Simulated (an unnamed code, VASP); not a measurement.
**One calculation of RbCl, two programs**

```xyz
2
Lattice="0.0000 3.2520 3.2520 3.2520 0.0000 3.2520 3.2520 3.2520 0.0000" Properties=species:S:1:pos:R:3 pbc="T T T"
Rb    0.0000    0.0000    0.0000
Cl    3.2520    3.2520    3.2520
```

Change from the starting cell: volume scaled by 0.98, crystal datasets.

Alike in both runs: task electric field gradients; functional PBEsol; k mesh 7 × 7 × 7; occupations fermi-dirac, width 0.02 eV; no spin polarisation.

```csv
,VASP,unnamed code
version,VASP 6.6.1,unnamed code
potentials or method,"VASP PAW PBE potentials, release 64 (Rb_sv, Cl), cutoff 400 eV","all-electron PAW with datasets made for the crystal, scalar-relativistic"
```

```tsv
	VASP	unnamed code	unnamed code less VASP
gap on the k mesh at the Fermi level (eV)	4.95	4.95	+0.005
pressure (GPa)	0.3	0.3	-0.03
```

VASP's potentials were made for PBE, not for PBEsol. The unnamed code ran all-electron here, and VASP with PAW potentials.

Cost of the runs:

|  | VASP | unnamed code |
| --- | --- | --- |
| wall time | not given | 2.6 s |
| run on | 1 core | 1 thread |
| processor | Intel Xeon 8259CL | Arm Neoverse V2 |
| launch command | `mpirun -np 1 vasp_std > vasp.out` | `dft run input.yaml --threads 1 --pin off --max-ram 3072MiB --backend cpu --events-out ev --progress --plain --runs-dir out` |

Each time is that of a single run on a host shared with other jobs, which can slow it. A run may also have computed things that aren't shown. The unnamed code was a development build. These times show the scale of the cost.
